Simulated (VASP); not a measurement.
Set up this calculation in VASP 6.6.1, as the native input.

```
Task                   : single point
Functional             : PBEsol
Dispersion             : D3(BJ)
Potentials or basis    : VASP PAW PBE potentials, release 64 (Pt, Se)
Cutoff                 : 500 eV
k mesh                 : 12 × 12 × 8
Occupations            : gaussian, width 0.15 eV
Spin                   : no spin polarisation
Dipole correction      : no
Further INCAR settings : ALGO = Normal; EDIFF = 1e-06; NBANDS = 18
```

The structure of PtSe2 lies in POSCAR:

```
PtSe2
1.0
    3.8078162230      0.0000000000      0.0000000000
   -1.9039081115      3.2976655820      0.0000000000
    0.0000000000      0.0000000000      4.4635221766
Pt Se
1 2
Direct
    0.0000000000      0.0000000000      0.0000000000
    0.3333333333      0.6666666667      0.2073517459
    0.6666666667      0.3333333333      0.7926482541
```

This cell differs from its parent crystal: atoms shifted along a free coordinate, c/a of the conventional cell at fixed volume 1.1722.

The input as run:

INCAR

```
ALGO = Normal
EDIFF = 1E-6
ENCUT = 500
GGA = PS
GGA_COMPAT = False
ISIF = 2
ISMEAR = 0
IVDW = 12
LASPH = True
LCHARG = True
LELF = True
LREAL = False
LVHAR = True
LWAVE = False
NBANDS = 18
NELM = 120
PREC = Accurate
SIGMA = 0.15
```

KPOINTS

```
k-points
0
Gamma
  12 12 8
```

Potentials or basis: VASP PAW PBE potentials, release 64 (Pt, Se).

The run is started by

```console
$ cat potpaw_PBE.64/Pt/POTCAR potpaw_PBE.64/Se/POTCAR > POTCAR
$ mpirun -np 1 vasp_std > vasp.out
```

Results of the run:

```json
{
  "Pressure": "21.4 GPa",
  "Largest force": "3.844 eV/Å",
  "Band gap on the k mesh": "zero (bands 11 and 12 overlap by 0.07 eV)",
  "Dispersion energy per atom": "-0.465 eV"
}
```

Caveat: the stress differs along the axes, from 16 to 24 GPa; the PAW data sets were made with another functional, which shifts forces and pressure a little; spin-orbit coupling is left out, which moves the levels of the heavy elements.

Run time: 74 s on 1 thread of Intel Xeon 8481C, with other jobs on the host, peak memory 0.28 GiB.
